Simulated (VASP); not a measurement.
Set up this calculation in VASP 6.6.1, as the native input.

- Task: single point
- Functional: r2SCAN
- Potentials or basis: VASP PAW PBE potentials, release 64 (Si)
- Cutoff: 520 eV
- k mesh: 8 × 8 × 8
- Occupations: gaussian, width 0.15 eV
- Spin: no spin polarisation
- Dipole correction: no
- Further INCAR settings: ALGO = Normal; EDIFF = 1e-06; NBANDS = 26

Crystal: Si.

```
Si
1.0
     1.31960   -2.28561    4.55316
     1.31960   -2.28561   -4.55316
     2.63919    4.57122    0.00000
Si
8
Cartesian
  1.3196 -0.7619 1.1383
  2.6392 -3.0475 1.1383
  2.6392 1.5237 1.1383
  3.9588 -0.7619 1.1383
  1.3196 0.7619 -1.1383
  2.6392 -1.5237 -1.1383
  2.6392 3.0475 -1.1383
  3.9588 0.7619 -1.1383
```

This isn't the form of Si at room conditions, which is diamond.

These files were run (other wordings do the same):

POSCAR

```
Si
1.0
    1.3195974358     -2.2856098043      4.5531575356
    1.3195974358     -2.2856098043     -4.5531575356
    2.6391948715      4.5712196085      0.0000000000
Si
8
Direct
    0.4583333333      0.2083333333      0.1666666667
    0.9583333333      0.7083333333      0.1666666667
    0.4583333333      0.2083333333      0.6666666667
    0.9583333333      0.7083333333      0.6666666667
    0.0416666667      0.2916666667      0.3333333333
    0.5416666667      0.7916666667      0.3333333333
    0.0416666667      0.2916666667      0.8333333333
    0.5416666667      0.7916666667      0.8333333333
```

INCAR.step1

```
SYSTEM = Si
PREC = Accurate
ENCUT = 520
ISMEAR = 0
SIGMA = 0.15
LREAL = .FALSE.
LASPH = .TRUE.
NELM = 60
NBANDS = 26
GGA = PE
ALGO = Normal
EDIFF = 1E-4
LWAVE = .TRUE.
LCHARG = .FALSE.
```

INCAR.step2

```
SYSTEM = Si
PREC = Accurate
ENCUT = 520
EDIFF = 1E-6
ISMEAR = 0
SIGMA = 0.15
LREAL = .FALSE.
LASPH = .TRUE.
NELM = 60
ALGO = Normal
ISIF = 2
LWAVE = .FALSE.
LCHARG = .FALSE.
METAGGA = R2SCAN
LMIXTAU = .TRUE.
NBANDS = 26
ISTART = 1
```

KPOINTS

```
Automatic mesh
0
G
  8 8 8
  0 0 0
```

Potentials or basis: VASP PAW PBE potentials, release 64 (Si).

Run with:

```sh
$ cat potpaw_PBE.64/Si/POTCAR > POTCAR
$ cp INCAR.step1 INCAR
$ mpirun -np 1 vasp_std > vasp.out
$ cp INCAR.step2 INCAR
$ mpirun -np 1 vasp_std > vasp.out
```

Results of the run:

- Pressure: 0.1 GPa
- Largest force: 0.007 eV/Å
- Band gap on the k mesh: zero (bands 16 and 17 overlap by 3.41 eV)

Caveat: the PAW data sets were made with another functional, which shifts forces and pressure a little.

It took 13 min on 1 thread of Intel Xeon 8481C, on a shared host, peak memory 0.36 GiB.
